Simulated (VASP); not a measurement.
# Al5As (P-3m1) in VASP: single point with PBE

Aim: the single point of Al5As with PBE.

All numbers are computed with VASP 6.6.1; they aren't measurements. Logs are shortened: lines on timing, memory, paths and dates and some standing lists are left out, and cuts for length are marked.

**1. The cell of the first run**

Symmetry: P-3m1, No. 164, trigonal system. The conventional cell has a = 2.903 Å, b = 2.903 Å, c = 14.048 Å, α = 90.00°, β = 90.00°, γ = 120.00°. Al (site symmetry 3m) has 9 Al at 2.84 to 2.90 Å and 3 As at 2.92 Å within 3.7 Å. Within 3.7 Å of Al (site symmetry 3m) lie 12 Al at 2.84 to 2.90 Å. Within 3.8 Å of Al (site symmetry -3m) lie 12 Al at 2.88 to 2.90 Å. As (site symmetry -3m) has 6 As at 2.90 Å and 6 Al at 2.92 Å within 3.8 Å.

**2. Single point, PBE**

Contents of INCAR:

```
  ALGO = Normal
  EDIFF = 1E-6
  ENCUT = 500
  GGA = PE
  GGA_COMPAT = False
  ISIF = 2
  ISMEAR = 0
  LASPH = True
  LCHARG = False
  LREAL = False
  LWAVE = False
  NBANDS = 19
  NELM = 120
  PREC = Accurate
  SIGMA = 0.1
```

Contents of KPOINTS:

```
k-points
0
Gamma
  6 6 2
```

Contents of POSCAR:

```
Al5As
1.0
    2.9026040519      0.0000000000      0.0000000000
   -1.4513020260      2.5137288461      0.0000000000
    0.0000000000      0.0000000000     14.0481890376
Al As
5 1
Direct
    0.3333333333      0.6666666667      0.1703300135
    0.6666666667      0.3333333333      0.3331921633
    0.6666666667      0.3333333333      0.8296699865
    0.3333333333      0.6666666667      0.6668078367
    0.0000000000      0.0000000000      0.5000000000
    0.0000000000      0.0000000000      0.0000000000
```

Potentials or basis: VASP PAW PBE potentials, release 64 (Al, As).

Run with:

```
$ cat potpaw_PBE.64/Al/POTCAR potpaw_PBE.64/As/POTCAR > POTCAR
$ mpirun -np 1 vasp_std > vasp.out
```

OUTCAR:

```text
EDIFF = 1E-6
   ENCUT = 500
   GGA = PE
   ISIF = 2
   ISMEAR = 0
   LASPH = True
   LREAL = False
   NELM = 120
   PREC = Accurate

 ion  position               nearest neighbor table
   1  0.333  0.667  0.170-   2 2.84   2 2.84   2 2.84   6 2.92   6 2.92   6 2.92
   2  0.667  0.333  0.333-   1 2.84   1 2.84   1 2.84   5 2.88   5 2.88   5 2.88
   3  0.667  0.333  0.830-   4 2.84   4 2.84   4 2.84   6 2.92   6 2.92   6 2.92
   4  0.333  0.667  0.667-   3 2.84   3 2.84   3 2.84   5 2.88   5 2.88   5 2.88
   5  0.000  0.000  0.500-   2 2.88   4 2.88   2 2.88   4 2.88   2 2.88   4 2.88
   6  0.000  0.000  0.000-   1 2.92   3 2.92   3 2.92   1 2.92   3 2.92   1 2.92

  LATTYP: Found a hexagonal cell.
 ALAT       =     2.9026040519
 C/A-ratio  =     4.8398571718

  Lattice vectors:

 A1 = (   2.9026040519,   0.0000000000,   0.0000000000)
 A2 = (  -1.4513020260,   2.5137288461,   0.0000000000)
 A3 = (   0.0000000000,   0.0000000000,  14.0481890376)

Analysis of symmetry for initial positions (statically):
=====================================================================
 Subroutine PRICEL returns:
 Original cell was already a primitive cell.

 Routine SETGRP: Setting up the symmetry group for a
 hexagonal supercell.

 Subroutine GETGRP returns: Found 12 space group operations
 (whereof 12 operations were pure point group operations)
 out of a pool of 24 trial point group operations.

The static configuration has the point symmetry D_3d.

Analysis of symmetry for dynamics (positions and initial velocities):
=====================================================================
 Subroutine PRICEL returns:
 Original cell was already a primitive cell.

 Routine SETGRP: Setting up the symmetry group for a
 hexagonal supercell.

 Subroutine GETGRP returns: Found 12 space group operations
 (whereof 12 operations were pure point group operations)
 out of a pool of 24 trial point group operations.

The dynamic configuration has the point symmetry D_3d.

 Subroutine INISYM returns: Found 12 space group operations
 (whereof 12 operations are pure point group operations),
 and found     1 'primitive' translations

----------------------------------------------------------------------------------------

[... 89 lines left out ...]
   EDIFF  = 0.1E-05   stopping-criterion for ELM
   LREAL  =      F    real-space projection
   EDIFFG = 0.1E-04   stopping-criterion for IOM
   NSW    =      0    number of steps for IOM
   IBRION =     -1    ionic relax: 0-MD 1-quasi-New 2-CG
   NFREE  =      0    steps in history (QN), initial steepest desc. (CG)
   ISIF   =      2    stress and relaxation
   ISYM   =      2    0-nonsym 1-usesym 2-fastsym
   POTIM  = 0.5000    time-step for ionic-motion
   TEBEG  =    0.0;   TEEND  =   0.0 temperature during run
   PSTRESS=    0.0 pullay stress
   NELECT =      20.0000    total number of electrons
   NUPDOWN=      -1.0000    fix difference up-down
   EMIN   =  10.00;   EMAX   =-10.00  energy-range for DOS
   EFERMI =   0.00;   METHOD = LEGACY
   ISMEAR =     0;   SIGMA  =   0.10  broadening in eV -4-tet -1-fermi 0-gaus
   EFERMI_NEDOS =   21; number of points for ismear=-14 and -15
   IALGO  =     38    algorithm
   IMIX   =      4    mixing-type and parameters
     AMIX     =   0.40;   BMIX     =  1.00
     AMIX_MAG =   1.60;   BMIX_MAG =  1.00
  volume/ion in A,a.u.               =      17.08       115.28
  Fermi-wavevector in a.u.,A,eV,Ry     =   0.949531  1.794354 12.267146  0.901610
  Thomas-Fermi vector in A             =   2.077823
   LORBIT       =      0    0 simple, 1 ext, 2 COOP (PROOUT), +10 PAW based schemes
   GGA     = PE    functional components
   LHFCALC =     F    Hartree Fock is set to
   AEXX    =    0.0000 exact exchange contribution
   IVDW    =     0    specifies the selected vdW correction
   LEPSILON=     F    determine dielectric tensor
   LRPA    =     F    only Hartree local field effects (RPA)
 non-spin polarized calculation
 Gauss-broadening in eV      SIGMA  =   0.10
  energy-cutoff  :      500.00
  volume of cell :      102.50
 maximum number of plane-waves:      2628
 NGX is ok and might be reduce to    24

 number of electron      19.9999999 magnetization

 Free energy of the ion-electron system (eV)
  ---------------------------------------------------
  ext. energy  EPLUGINS =         0.00000000
  ---------------------------------------------------
  free energy    TOTEN  =       -23.06685283 eV

  energy without entropy =      -23.05327092  energy(sigma->0) =      -23.06006187

 E-fermi :   7.6961     XC(G=0): -10.2660

 val. band max:        7.6562887300   @ k =   0.3333   0.3333   0.5000
 cond. band min:       7.7137613019   @ k =   0.5000   0.0000   0.0000
 fundamental gap:      0.0574725719
 Fermi energy:         7.6961020639

 k-point     1 :       0.0000    0.0000    0.0000
  band No.  band energies     occupation
      1      -6.6594      2.00000
      2      -3.0058      2.00000
      3      -2.6548      2.00000
      4      -0.9976      2.00000
      5      -0.6062      2.00000
      6       2.6455      2.00000
[... 285 lines left out ...]
      6       4.5002      2.00000
[... 11 lines left out ...]
     18       9.0877      0.00000
     19      11.6813      0.00000

------------------------ aborting loop because EDIFF is reached ----------------------------------------

  FORCE on cell =-STRESS in cart. coord.  units (eV):
  Direction    XX          YY          ZZ          XY          YZ          ZX
  --------------------------------------------------------------------------------------
  -------------------------------------------------------------------------------------
  Total       -0.0710328     -0.0710328      0.1080684      0.0000000      0.0000000      0.0000000
  in kB       -1.1103063     -1.1103063      1.6892071      0.0000000      0.0000000      0.0000000
  external PRESSURE =      -0.1771352 kB  Pullay stress =       0.0000000 kB

 VOLUME and BASIS-vectors are now :
 -----------------------------------------------------------------------------
  energy-cutoff  :      500.00
  volume of cell :      102.50
      direct lattice vectors                 reciprocal lattice vectors
     2.902604052  0.000000000  0.000000000     0.344518226  0.198907691  0.000000000
    -1.451302026  2.513728846  0.000000000     0.000000000  0.397815382  0.000000000
     0.000000000  0.000000000 14.048189038     0.000000000  0.000000000  0.071183552

 POSITION                                       TOTAL-FORCE (eV/Angst)
 -----------------------------------------------------------------------------------
     -0.00000      1.67582      2.39283         0.000000      0.000000      0.067380
      1.45130      0.83791      4.68075        -0.000000     -0.000000     -0.047847
      1.45130      0.83791     11.65536        -0.000000     -0.000000     -0.067380
     -0.00000      1.67582      9.36744         0.000000      0.000000      0.047847
      0.00000      0.00000      7.02409        -0.000000      0.000000     -0.000000
      0.00000      0.00000      0.00000        -0.000000      0.000000     -0.000000
 -----------------------------------------------------------------------------------
    total drift:                               -0.000000     -0.000000      0.000000

  FREE ENERGIE OF THE ION-ELECTRON SYSTEM (eV)
  ---------------------------------------------------
  free  energy   TOTEN  =       -23.0668528284 eV

  energy  without entropy=      -23.0532709151  energy(sigma->0) =      -23.06006187
```

OSZICAR:

```text
N       E                     dE             d eps       ncg     rms          rms(c)
DAV:   1     0.198105922273E+02    0.19811E+02   -0.72687E+03   532   0.836E+02
DAV:   2    -0.214932450736E+02   -0.41304E+02   -0.39445E+02   681   0.111E+02
DAV:   3    -0.233613039676E+02   -0.18681E+01   -0.18421E+01   700   0.189E+01
DAV:   4    -0.233811216117E+02   -0.19818E-01   -0.19761E-01   693   0.220E+00
DAV:   5    -0.233813406036E+02   -0.21899E-03   -0.21898E-03   663   0.259E-01    0.370E+00
DAV:   6    -0.231704330821E+02    0.21091E+00   -0.15631E+00   645   0.462E+00    0.225E+00
DAV:   7    -0.231014225878E+02    0.69010E-01   -0.54487E-01   630   0.282E+00    0.150E+00
DAV:   8    -0.230678363017E+02    0.33586E-01   -0.10029E-01   692   0.136E+00    0.284E-01
DAV:   9    -0.230671058550E+02    0.73045E-03   -0.87494E-03   630   0.474E-01    0.209E-01
DAV:  10    -0.230669382130E+02    0.16764E-03   -0.39460E-04   713   0.890E-02    0.136E-01
DAV:  11    -0.230668591882E+02    0.79025E-04   -0.12979E-04   637   0.476E-02    0.111E-02
DAV:  12    -0.230668528642E+02    0.63240E-05   -0.20245E-05   643   0.185E-02    0.829E-03
DAV:  13    -0.230668528284E+02    0.35850E-07   -0.57833E-07   429   0.372E-03
   1 F= -.23066853E+02 E0= -.23060062E+02  d E =-.135819E-01
```

stdout:

```text
POSCAR found type information on POSCAR AlAs
 POSCAR found :  2 types and       6 ions
 scaLAPACK will be used
 LDA part: xc-table for (Slater+PW92), standard interpolation
 POSCAR, INCAR and KPOINTS ok, starting setup
 FFT: planning ... GRIDC
 FFT: planning ... GRID_SOFT
 FFT: planning ... GRID
 WAVECAR not read
 entering main loop
```

Wall time 23 s (1 thread of Intel Xeon 8481C, shared host); peak memory 0.23 GiB.

Results:

```
Free energy            : -23.0669 eV
Pressure               : 0.0 GPa
Largest force          : 0.067 eV/Å
Band gap on the k mesh : zero (bands 10 and 11 overlap by 7.34 eV)
```

Forces on the atoms (eV/Å):
```
Al   0.000  0.000  0.067
Al   0.000  0.000 -0.048
Al   0.000  0.000 -0.067
Al   0.000  0.000  0.048
Al   0.000  0.000  0.000
As   0.000  0.000  0.000
```

Stress tensor (GPa, compression positive):
```
-0.11  0.00  0.00
 0.00 -0.11  0.00
 0.00  0.00  0.17
```

Caveat: the k points lie up to 0.42 Å⁻¹ apart, too coarse for converged energies and pressures of a metal.

The gap in the log of VASP goes by the Fermi energy; the results here count the filled bands.